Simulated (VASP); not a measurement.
# SiSbAu2N3 (R32) in VASP: relaxation of cell and atoms with PBE

Aim: the relaxation of cell and atoms of SiSbAu2N3 with PBE.

Everything below comes from runs of VASP 6.6.1. Logs are shortened: lines on timing, memory, paths and dates and some standing lists are left out, and cuts for length are marked.

## Step 1: The cell of the first run

The structure is trigonal, space group R32 (No. 155). The conventional cell has a = 5.459 Å, b = 5.459 Å, c = 14.538 Å, α = 90.00°, β = 90.00°, γ = 120.00°. Si (site symmetry 32) has 3 N at 1.80 Å within 2.4 Å. Within 3.1 Å of Sb (site symmetry 32) lie 2 Au at 2.32 Å and 6 N at 3.04 Å. Au (site symmetry 3) has 3 N at 1.83 Å and 1 Sb at 2.32 Å within 2.4 Å. Within 2.4 Å of N (site symmetry 2) lie 1 Si at 1.80 Å and 2 Au at 1.83 Å.

The cell was generated, and may not be a known phase.

## Step 2: Relaxation of cell and atoms, PBE

Input file INCAR:

```
ALGO = Normal
EDIFF = 1E-7
EDIFFG = -0.08
ENCUT = 600
GGA = PE
GGA_COMPAT = F
IBRION = 2
ISIF = 3
ISMEAR = 0
LASPH = T
LCHARG = F
LREAL = F
LWAVE = F
NELM = 120
NELMIN = 4
NSW = 36
PREC = Accurate
SIGMA = 0.15
```

Input file KPOINTS:

```
k-points
0
Gamma
  3 3 3
```

Input file POSCAR:

```
SiSbAu2N3
1.0
    2.7296621200      1.5759711600      4.8458941500
   -2.7296621200      1.5759711600      4.8458941500
    0.0000000000     -3.1519423200      4.8458941500
Si Sb Au N
1 1 2 3
Direct
    0.5000000000      0.5000000000      0.5000000000
    0.0000000000      0.0000000000      0.0000000000
    0.8405400800      0.8405400800      0.8405400800
    0.1594599200      0.1594599200      0.1594599200
    0.8292124000      0.1707876000      0.5000000000
    0.5000000000      0.8292124000      0.1707876000
    0.1707876000      0.5000000000      0.8292124000
```

Potentials or basis: VASP PAW PBE potentials, release 64 (Si, Sb, Au, N).

Run with:

```bash
$ cat potpaw_PBE.64/Si/POTCAR potpaw_PBE.64/Sb/POTCAR potpaw_PBE.64/Au/POTCAR potpaw_PBE.64/N/POTCAR > POTCAR
$ mpirun -np 1 vasp_std > vasp.out
```

OUTCAR:

```text
EDIFF = 1E-7
   EDIFFG = -0.08
   ENCUT = 600
   GGA = PE
   IBRION = 2
   ISIF = 3
   ISMEAR = 0
   LASPH = T
   LREAL = F
   NELM = 120
   NELMIN = 4
   NSW = 36
   PREC = Accurate

 ion  position               nearest neighbor table
   1  0.500  0.500  0.500-   5 1.80   6 1.80   7 1.80   4 3.15   4 3.15   3 3.15   3 3.15   4 3.15
                             3 3.15
   2  0.000  0.000  0.000-   3 2.32   4 2.32
   3  0.841  0.841  0.841-   7 1.83   5 1.83   6 1.83   2 2.32   1 3.15   1 3.15   1 3.15   4 3.16
                             4 3.16   4 3.16
   4  0.159  0.159  0.159-   6 1.83   5 1.83   7 1.83   2 2.32   1 3.15   1 3.15   1 3.15   3 3.16
                             3 3.16   3 3.16
   5  0.829  0.171  0.500-   1 1.80   3 1.83   4 1.83
   6  0.500  0.829  0.171-   1 1.80   4 1.83   3 1.83
   7  0.171  0.500  0.829-   1 1.80   3 1.83   4 1.83

  LATTYP: Found a trigonal (rhomboedric) cell.
 ALAT       =     5.7807811323
 COS(alpha) =     0.5540617469

  Lattice vectors:

 A1 = (   2.7296621200,   1.5759711600,   4.8458941500)
 A2 = (  -2.7296621200,   1.5759711600,   4.8458941500)
 A3 = (   0.0000000000,  -3.1519423200,   4.8458941500)

Analysis of symmetry for initial positions (statically):
=====================================================================
 Subroutine PRICEL returns:
 Original cell was already a primitive cell.

 Routine SETGRP: Setting up the symmetry group for a
 trigonal (rhombohedral) supercell.

 Subroutine GETGRP returns: Found  6 space group operations
 (whereof  6 operations were pure point group operations)
 out of a pool of 12 trial point group operations.

The static configuration has the point symmetry D_3 .

Analysis of symmetry for dynamics (positions and initial velocities):
=====================================================================
 Subroutine PRICEL returns:
 Original cell was already a primitive cell.

 Routine SETGRP: Setting up the symmetry group for a
 trigonal (rhombohedral) supercell.

 Subroutine GETGRP returns: Found  6 space group operations
 (whereof  6 operations were pure point group operations)
 out of a pool of 12 trial point group operations.

The dynamic configuration has the point symmetry D_3 .

 Subroutine INISYM returns: Found  6 space group operations
 (whereof  6 operations are pure point group operations),
 and found     1 'primitive' translations

----------------------------------------------------------------------------------------

                                     Primitive cell

  volume of cell :     125.0784

  direct lattice vectors                    reciprocal lattice vectors
     2.729662120  1.575971160  4.845894150     0.183172854  0.105754896  0.068786755
    -2.729662120  1.575971160  4.845894150    -0.183172854  0.105754896  0.068786755
     0.000000000 -3.151942320  4.845894150     0.000000000 -0.211509793  0.068786755

  length of vectors
     5.780781132  5.780781132  5.780781132     0.222414051  0.222414051  0.222414051

  position of ions in fractional coordinates (direct lattice)
     0.500000000  0.500000000  0.500000000
     0.000000000  0.000000000  0.000000000
     0.840540080  0.840540080  0.840540080
     0.159459920  0.159459920  0.159459920
     0.829212400  0.170787600  0.500000000
     0.500000000  0.829212400  0.170787600
     0.170787600  0.500000000  0.829212400

  ion indices of the primitive-cell ions
   primitive index   ion index
                 1           1
                 2           2
                 3           3
                 4           4
                 5           5
                 6           6
                 7           7

----------------------------------------------------------------------------------------

 KPOINTS: k-points

Automatic generation of k-mesh.
 Grid dimensions read from file:
 generate k-points for:    3    3    3

 Generating k-lattice:

  Cartesian coordinates                     Fractional coordinates (reciprocal lattice)
     0.061057618  0.035251632  0.022928918     0.333333333  0.000000000  0.000000000
    -0.061057618  0.035251632  0.022928918     0.000000000  0.333333333  0.000000000
     0.000000000 -0.070503264  0.022928918     0.000000000  0.000000000  0.333333333

  Length of vectors
     0.074138017  0.074138017  0.074138017

  Shift w.r.t. Gamma in fractional coordinates (k-lattice)
     0.000000000  0.000000000  0.000000000

 Subroutine IBZKPT returns following result:
 ===========================================

 Found      6 irreducible k-points:

 Following reciprocal coordinates:
            Coordinates               Weight
  0.000000  0.000000  0.000000      1.000000
  0.333333 -0.000000  0.000000      6.000000
  0.333333  0.333333  0.000000      6.000000
 -0.333333  0.333333  0.000000      6.000000
  0.333333  0.333333  0.333333      2.000000
 -0.333333  0.333333  0.333333      6.000000
   k-points           NKPTS =      6   k-points in BZ     NKDIM =      6   number of bands    NBANDS=     27
   number of dos      NEDOS =    301   number of ions     NIONS =      7
   total plane-waves  NPLWV = 110592
   dimension x,y,z NGX =    48 NGY =   48 NGZ =   48
   dimension x,y,z NGXF=    96 NGYF=   96 NGZF=   96
   ions per type =               1   1   2   3
   NGX,Y,Z   is equivalent  to a cutoff of  13.80, 13.80, 13.80 a.u.
   NGXF,Y,Z  is equivalent  to a cutoff of  27.61, 27.61, 27.61 a.u.
 SYSTEM =  unknown system
   PREC   = accura    normal or accurate (medium, high low for compatibility)
   ISTART =      0    job   : 0-new  1-cont  2-samecut
   ICHARG =      2    charge: 1-file 2-atom 10-const
   ISPIN  =      1    spin polarized calculation?
   LNONCOLLINEAR =      F non collinear calculations
   LSORBIT =      F    spin-orbit coupling
   LASPH  =      T    aspherical Exc in radial PAW
   ENCUT  =  600.0 eV  44.10 Ry    6.64 a.u.  11.55 11.55 11.55*2*pi/ulx,y,z
   NELM   =    120;   NELMIN=  4; NELMDL= -5     # of ELM steps
   EDIFF  = 0.1E-06   stopping-criterion for ELM
   LREAL  =      F    real-space projection
   EDIFFG = -.8E-01   stopping-criterion for IOM
   NSW    =     36    number of steps for IOM
   IBRION =      2    ionic relax: 0-MD 1-quasi-New 2-CG
   NFREE  =      1    steps in history (QN), initial steepest desc. (CG)
   ISIF   =      3    stress and relaxation
   ISYM   =      2    0-nonsym 1-usesym 2-fastsym
   POTIM  = 0.5000    time-step for ionic-motion
   TEBEG  =    0.0;   TEEND  =   0.0 temperature during run
   PSTRESS=    0.0 pullay stress
   NELECT =      46.0000    total number of electrons
   NUPDOWN=      -1.0000    fix difference up-down
   EMIN   =  10.00;   EMAX   =-10.00  energy-range for DOS
   EFERMI =   0.00;   METHOD = LEGACY
   ISMEAR =     0;   SIGMA  =   0.15  broadening in eV -4-tet -1-fermi 0-gaus
   EFERMI_NEDOS =   21; number of points for ismear=-14 and -15
   IALGO  =     38    algorithm
   IMIX   =      4    mixing-type and parameters
     AMIX     =   0.40;   BMIX     =  1.00
     AMIX_MAG =   1.60;   BMIX_MAG =  1.00
  volume/ion in A,a.u.               =      17.87       120.58
  Fermi-wavevector in a.u.,A,eV,Ry     =   1.172915  2.216489 18.717948  1.375730
  Thomas-Fermi vector in A             =   2.309337
   LORBIT       =      0    0 simple, 1 ext, 2 COOP (PROOUT), +10 PAW based schemes
   GGA     = PE    functional components
   LHFCALC =     F    Hartree Fock is set to
   AEXX    =    0.0000 exact exchange contribution
   IVDW    =     0    specifies the selected vdW correction
   LEPSILON=     F    determine dielectric tensor
   LRPA    =     F    only Hartree local field effects (RPA)
 conjugate gradient relaxation of ions
 non-spin polarized calculation
 Gauss-broadening in eV      SIGMA  =   0.15
  energy-cutoff  :      600.00
  volume of cell :      125.08
 maximum number of plane-waves:      4193
 NGX is ok and might be reduce to    48

--------------------------------------- Ionic step        1  -------------------------------------------

 number of electron      46.0000000 magnetization

 Free energy of the ion-electron system (eV)
  ---------------------------------------------------
  ext. energy  EPLUGINS =         0.00000000
  ---------------------------------------------------
  free energy    TOTEN  =       -27.12972244 eV

  energy without entropy =      -27.07226085  energy(sigma->0) =      -27.10099165

 E-fermi :   5.8397     XC(G=0):  -9.7474

 val. band max:        5.8013848185   @ k =   0.3333  -0.0000   0.0000
 cond. band min:       5.8437077117   @ k =  -0.3333   0.3333   0.3333
 fundamental gap:      0.0423228932
 Fermi energy:         5.8397148700

 k-point     1 :       0.0000    0.0000    0.0000
  band No.  band energies     occupation
      1     -12.0515      2.00000
      2     -10.3861      2.00000
      3     -10.3861      2.00000
      4      -4.7836      2.00000
      5      -3.5730      2.00000
      6      -3.5730      2.00000
[... 207 lines left out ...]
  energy  without entropy=      -27.0722608537  energy(sigma->0) =      -27.10099165

--------------------------------------- Ionic step        2  -------------------------------------------

 number of electron      46.0000000 magnetization

 E-fermi :  -0.0908     XC(G=0):  -7.0685

 val. band max:       -0.0945372389   @ k =   0.0000   0.0000   0.0000
 cond. band min:      -0.0735061743   @ k =   0.3333  -0.0000   0.0000
 fundamental gap:      0.0210310646
 Fermi energy:        -0.0908481404

 k-point     1 :       0.0000    0.0000    0.0000
  band No.  band energies     occupation
      1     -14.2820      2.00000
      2     -12.8129      2.00000
      3     -12.8129      2.00000
      4      -8.7766      2.00000
      5      -5.2960      2.00000
      6      -3.3868      2.00000
[... 244 lines left out ...]
  FREE ENERGIE OF THE ION-ELECTRON SYSTEM (eV)
  ---------------------------------------------------
  free  energy   TOTEN  =       -33.6494977842 eV

  energy  without entropy=      -33.5574234231  energy(sigma->0) =      -33.60346060

[... ionic steps 4 to 7 ...]

--------------------------------------- Ionic step        8  -------------------------------------------

 number of electron      45.9999997 magnetization

------------------------ aborting loop because EDIFF is reached ----------------------------------------

  FORCE on cell =-STRESS in cart. coord.  units (eV):
  Direction    XX          YY          ZZ          XY          YZ          ZX
  --------------------------------------------------------------------------------------
  -------------------------------------------------------------------------------------
  Total        0.2002882      0.2002882      1.2066687      0.0000000      0.0000000      0.0000000
  in kB        2.0164480      2.0164480     12.1484155      0.0000000      0.0000000      0.0000000
  external PRESSURE =       5.3937705 kB  Pullay stress =       0.0000000 kB
[... 67 lines left out ...]
  energy  without entropy=      -33.7478966210  energy(sigma->0) =      -33.79502468

--------------------------------------- Ionic step       10  -------------------------------------------

 number of electron      45.9999997 magnetization

 Free energy of the ion-electron system (eV)
  ---------------------------------------------------
  ext. energy  EPLUGINS =         0.00000000
  ---------------------------------------------------
  free energy    TOTEN  =       -33.84371228 eV

  energy without entropy =      -33.74899046  energy(sigma->0) =      -33.79635137

 E-fermi :   2.8581     XC(G=0):  -8.5628

 val. band max:        2.8369530441   @ k =   0.3333  -0.0000   0.0000
 cond. band min:       2.9068077916   @ k =   0.3333   0.3333   0.0000
 fundamental gap:      0.0698547475
 Fermi energy:         2.8580567351

 k-point     1 :       0.0000    0.0000    0.0000
  band No.  band energies     occupation
      1     -12.8321      2.00000
      2     -11.2623      2.00000
      3     -11.2623      2.00000
      4      -6.4302      2.00000
      5      -4.5747      2.00000
      6      -3.0081      2.00000
[... 203 lines left out ...]
  FREE ENERGIE OF THE ION-ELECTRON SYSTEM (eV)
  ---------------------------------------------------
  free  energy   TOTEN  =       -33.8437122790 eV

  energy  without entropy=      -33.7489904612  energy(sigma->0) =      -33.79635137

 reached required accuracy - stopping structural energy minimisation
```

Run time: 8.2 min. Hardware: 1 thread of Intel Xeon 8481C, shared host; peak memory 0.36 GiB.

Results:

| Item | Value |
| --- | --- |
| Free energy | -33.8437 eV |
| Relaxed volume | 23.01 Å³/atom |
| Relaxed cell | a = 6.352 Å, b = 6.352 Å, c = 6.352 Å, α = 55.21°, β = 55.21°, γ = 55.21° |
| Space group after relaxing (to 0.1 Å) | R32 (No. 155) |
| Energy gained by relaxing | 959.1 meV/atom |
| Ionic steps | 10 |
| Pressure after relaxing | -0.2 GPa |
| Largest force after relaxing | 0.053 eV/Å |
| Band gap on the k mesh | zero (bands 23 and 24 overlap by 0.37 eV) |

Forces in eV/Å, atoms in the order of the input:
```
Si   0.000  0.000  0.000
Sb   0.000  0.000  0.000
Au   0.000  0.000 -0.001
Au   0.000  0.000  0.001
N    0.053  0.000  0.000
N   -0.027  0.046  0.000
N   -0.027 -0.046  0.000
```

Stress tensor (GPa, compression positive):
```
-0.24  0.00  0.00
 0.00 -0.24  0.00
 0.00  0.00 -0.11
```

The path:
```tsv
step	energy change (eV)	largest force (eV/Å)	pressure (GPa)	volume (Å³)
1	0.0000	8.6901	42.17	125.08
2	-2.5449	1.4991	-9.39	230.98
3	-6.5198	0.5639	-4.34	168.41
4	-6.5686	0.8149	-3.23	165.28
5	-6.5820	1.0873	-1.96	162.16
6	-6.6465	1.1373	2.45	157.30
7	-6.7028	0.2188	0.48	159.20
8	-6.7028	0.2155	0.54	159.14
9	-6.7124	0.0895	0.08	160.30
10	-6.7140	0.0534	-0.20	161.06
```

Final structure:
```yaml
crystal:
  lattice:
    - [2.94340, 1.69937, 5.36650]
    - [-2.94340, 1.69937, 5.36650]
    - [0.00000, -3.39874, 5.36650]
  atoms:
    - { symbol: Si, position: [0.50000, 0.50000, 0.50000] }
    - { symbol: Sb, position: [0.00000, 0.00000, 0.00000] }
    - { symbol: Au, position: [0.83262, 0.83262, 0.83262] }
    - { symbol: Au, position: [0.16738, 0.16738, 0.16738] }
    - { symbol: N, position: [0.78592, 0.21408, 0.50000] }
    - { symbol: N, position: [0.50000, 0.78592, 0.21408] }
    - { symbol: N, position: [0.21408, 0.50000, 0.78592] }
```

Caveat: the k points lie up to 0.43 Å⁻¹ apart in the final cell; the volume moved by over 15 % at a fixed basis, so the end points are rough; spin-orbit coupling is left out, which moves the levels of the heavy elements; the relaxation stopped at a loose force limit of 0.08 eV/Å, so its end isn't a converged minimum.

The gap in the log of VASP goes by the Fermi energy; the results here count the filled bands.